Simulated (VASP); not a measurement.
# BeH2O2 (P2_12_12_1) in VASP: settings compared, part 2 of 2

VASP 6.6.1. Earlier steps stand in the parts before.

## (3) Electric field gradients, PBEsol

The input, INCAR:

```
SYSTEM = BeH2O2
  PREC = Accurate
  ENCUT = 520
  EDIFF = 1E-8
  ISMEAR = -1
  SIGMA = 0.02
  LREAL = Auto
  LASPH = .True.
  NELM = 100
  ALGO = Fast
  ISIF = 2
  LWAVE = .False.
  LCHARG = .False.
  GGA = PS
  LEFG = .True.
  NBANDS = 48
```

The input, KPOINTS:

```
regular mesh
0
Gamma
  5 5 3
  0 0 0
```

The input, POSCAR:

```
BeH2O2
1.0
    4.5356000000      0.0000000000      0.0000000000
    0.0000000000      4.6317000000      0.0000000000
    0.0000000000      0.0000000000      7.0379000000
Be H O
4 8 8
Direct
    0.0426908791      0.6922762035      0.6260397378
    0.4573091209      0.3077237965      0.1260397378
    0.5426908791      0.8077237965      0.3739602622
    0.9573091209      0.1922762035      0.8739602622
    0.2762491387      0.0894421828      0.5787313005
    0.2237508613      0.9105578172      0.0787313005
    0.7762491387      0.4105578172      0.4212686995
    0.7237508613      0.5894421828      0.9212686995
    0.3526449818      0.4107565471      0.7847727946
    0.1473550182      0.5892434529      0.2847727946
    0.8526449818      0.0892434529      0.2152272054
    0.6473550182      0.9107565471      0.7152272054
    0.1713158506      0.1145781718      0.0565992532
    0.3286841494      0.8854218282      0.5565992532
    0.6713158506      0.3854218282      0.9434007468
    0.8286841494      0.6145781718      0.4434007468
    0.1557014308      0.3938287796      0.7257349637
    0.3442985692      0.6061712204      0.2257349637
    0.6557014308      0.1061712204      0.2742650363
    0.8442985692      0.8938287796      0.7742650363
```

Potentials or basis: VASP PAW PBE potentials, release 64 (Be, H, O).

The run is started by

```bash
> cat potpaw_PBE.64/Be/POTCAR potpaw_PBE.64/H/POTCAR potpaw_PBE.64/O/POTCAR > POTCAR
> mpirun -np 1 vasp_std > vasp.out
```

OUTCAR:

```text
SYSTEM = BeH2O2
   PREC = Accurate
   ENCUT = 520
   EDIFF = 1E-8
   ISMEAR = -1
   LREAL = Auto
   LASPH = .True.
   NELM = 100
   ISIF = 2
   GGA = PS

 ion  position               nearest neighbor table
   1  0.043  0.692  0.626-  17 1.63  14 1.65  16 1.65  20 1.66
   2  0.457  0.308  0.126-  18 1.63  13 1.65  15 1.65  19 1.66
   3  0.543  0.808  0.374-  19 1.63  16 1.65  14 1.65  18 1.66
   4  0.957  0.192  0.874-  20 1.63  15 1.65  13 1.65  17 1.66
   5  0.276  0.089  0.579-  14 0.99
   6  0.224  0.911  0.079-  13 0.99
   7  0.776  0.411  0.421-  16 0.99
   8  0.724  0.589  0.921-  15 0.99
   9  0.353  0.411  0.785-  17 0.99
  10  0.147  0.589  0.285-  18 0.99
  11  0.853  0.089  0.215-  19 0.99
  12  0.647  0.911  0.715-  20 0.99
  13  0.171  0.115  0.057-   6 0.99   2 1.65   4 1.65
  14  0.329  0.885  0.557-   5 0.99   1 1.65   3 1.65
  15  0.671  0.385  0.943-   8 0.99   4 1.65   2 1.65
  16  0.829  0.615  0.443-   7 0.99   3 1.65   1 1.65
  17  0.156  0.394  0.726-   9 0.99   1 1.63   4 1.66
  18  0.344  0.606  0.226-  10 0.99   2 1.63   3 1.66
  19  0.656  0.106  0.274-  11 0.99   3 1.63   2 1.66
  20  0.844  0.894  0.774-  12 0.99   4 1.63   1 1.66

[... 1117 lines left out ...]
  free  energy   TOTEN  =      -119.4045934024 eV

  energy  without entropy=     -119.4045934024  energy(sigma->0) =     -119.40459340

 Electric field gradients (V/A^2)
---------------------------------------------------------------------
 ion       V_xx      V_yy      V_zz      V_xy      V_xz      V_yz
---------------------------------------------------------------------
   1      -0.087    -0.603     0.690     0.117    -0.365     0.455
   2      -0.087    -0.603     0.690     0.117     0.365    -0.455
   3      -0.087    -0.603     0.690    -0.117     0.365     0.455
   4      -0.087    -0.603     0.690    -0.117    -0.365    -0.455
   5     -14.191    31.036   -16.845   -11.079    -2.217     6.593
   6     -14.191    31.036   -16.845   -11.079     2.217    -6.593
[... 12 lines left out ...]
  19      71.468   -39.625   -31.843   -14.372   -50.661   -17.039
  20      71.468   -39.625   -31.843   -14.372    50.661    17.039
---------------------------------------------------------------------

 Electric field gradients after diagonalization (V/A^2)
 (convention: |V_zz| > |V_xx| > |V_yy|)
----------------------------------------------------------------------
 ion       V_xx      V_yy      V_zz     asymmetry (V_yy - V_xx)/ V_zz
----------------------------------------------------------------------
   1      -0.820    -0.113     0.933       0.758
   2      -0.820    -0.113     0.933       0.758
   3      -0.820    -0.113     0.933       0.758
   4      -0.820    -0.113     0.933       0.758
   5     -18.106   -16.431    34.537       0.049
   6     -18.106   -16.431    34.537       0.049
[... 12 lines left out ...]
  19     -68.357   -24.172    92.529       0.478
  20     -68.357   -24.172    92.529       0.478
----------------------------------------------------------------------

           NMR quadrupolar parameters

 Cq : quadrupolar parameter    Cq=e*Q*V_zz/h
 eta: asymmetry parameters     (V_yy - V_xx)/ V_zz
 Q  : nuclear electric quadrupole moment in mb (millibarn)
----------------------------------------------------------------------
 ion       Cq(MHz)       eta       Q (mb)
----------------------------------------------------------------------
   1       0.002       0.758       1.000
   2       0.002       0.758       1.000
   3       0.002       0.758       1.000
   4       0.002       0.758       1.000
   5       0.084       0.049       1.000
   6       0.084       0.049       1.000
[... 12 lines left out ...]
  19       0.224       0.478       1.000
  20       0.224       0.478       1.000
----------------------------------------------------------------------
```

OSZICAR:

```text
N       E                     dE             d eps       ncg     rms          rms(c)
DAV:   1     0.315422547390E+03    0.31542E+03   -0.33482E+04  1728   0.125E+03
DAV:   2    -0.106167529376E+03   -0.42159E+03   -0.40737E+03  2152   0.297E+02
DAV:   3    -0.129729339178E+03   -0.23562E+02   -0.23441E+02  2248   0.740E+01
[... 14 lines left out ...]
RMM:  18    -0.119404593483E+03    0.81941E-07   -0.57825E-07  2382   0.280E-03    0.156E-03
RMM:  19    -0.119404593417E+03    0.66043E-07   -0.24600E-07  2271   0.202E-03    0.291E-04
RMM:  20    -0.119404593417E+03    0.23647E-09   -0.11625E-07  2257   0.154E-03    0.615E-04
RMM:  21    -0.119404593405E+03    0.11749E-07   -0.24825E-08  1736   0.874E-04    0.962E-05
RMM:  22    -0.119404593402E+03    0.29768E-08   -0.36748E-09  1594   0.330E-04
   1 F= -.11940459E+03 E0= -.11940459E+03  d E =-.265133E-11
```

stdout:

```text
POSCAR found type information on POSCAR BeH O
 POSCAR found :  3 types and      20 ions
 scaLAPACK will be used
 -----------------------------------------------------------------------------
[... 19 lines left out ...]
     0.0000632    -0.1196260    -0.4657803    -0.5096655     0.3135940    -0.2434758
[... 100 lines left out ...]
     0.0000116     0.9833130    -0.8502942    -2.2970076    -7.4061548     7.7394085
     0.0000158     0.9833130    -0.8502942    -2.2970076    -7.4061548     7.7394084
     0.0000215     0.9833130    -0.8502942    -2.2970076    -7.4061548     7.7394084
     0.0000293     0.9833130    -0.8502942    -2.2970076    -7.4061548     7.7394084

ion  11
     0.0000116    -0.9400119     0.8128508    -2.1958568    -7.0800182     7.3985967
     0.0000158    -0.9400119     0.8128508
```

It took 2.6 min on 1 thread of AMD EPYC 9R14 (Zen 4), shared host; peak memory 0.26 GiB.

Results:

```yaml
Free_energy: -119.4046 eV
Pressure: -1.5 GPa
Largest_force: 0.365 eV/Å
Band_gap_on_the_k_mesh: 5.55 eV
Largest_electric_field_gradient_by_atom: Be +0.9; H +34.5, +34.0 (each value once); O +93.4, +92.5 (each value once) V/Å²
```

Forces in eV/Å, atoms in the order of the input:
```
Be  -0.005 -0.007 -0.003
Be   0.005  0.007 -0.003
Be  -0.005  0.007  0.003
Be   0.005 -0.007  0.003
H   -0.097  0.330  0.099
H    0.097 -0.330  0.099
H   -0.097 -0.330 -0.099
H    0.097  0.330 -0.099
H    0.324  0.004  0.169
H   -0.324 -0.004  0.169
H    0.324 -0.004 -0.169
H   -0.324  0.004 -0.169
O   -0.105  0.299 -0.044
O    0.105 -0.299 -0.044
O   -0.105 -0.299  0.044
O    0.105  0.299  0.044
O   -0.283 -0.051 -0.123
O    0.283  0.051 -0.123
O   -0.283  0.051  0.123
O    0.283 -0.051  0.123
```

Electric field gradients, principal values (V/Å²):
```
atom    least   middle  greatest (by size)
1 Be   -0.113   -0.820               0.933
2 Be   -0.113   -0.820               0.933
3 Be   -0.113   -0.820               0.933
4 Be   -0.113   -0.820               0.933
 5 H  -16.431  -18.106              34.537
 6 H  -16.431  -18.106              34.537
 7 H  -16.431  -18.106              34.537
 8 H  -16.431  -18.106              34.537
 9 H  -16.257  -17.719              33.976
10 H  -16.257  -17.719              33.976
11 H  -16.257  -17.719              33.976
12 H  -16.257  -17.719              33.976
13 O  -22.941  -70.421              93.361
14 O  -22.941  -70.421              93.361
15 O  -22.941  -70.421              93.361
16 O  -22.941  -70.421              93.361
17 O  -24.172  -68.357              92.529
18 O  -24.172  -68.357              92.529
19 O  -24.172  -68.357              92.529
20 O  -24.172  -68.357              92.529
```

Caveat: without QUAD_EFG the Cq values of the log hold for a quadrupole moment of 1 mb, not for the nuclei; the PAW data sets were made with another functional, which shifts forces and pressure a little; an odd mesh through Γ misses points on the zone boundary, where band edges can lie.
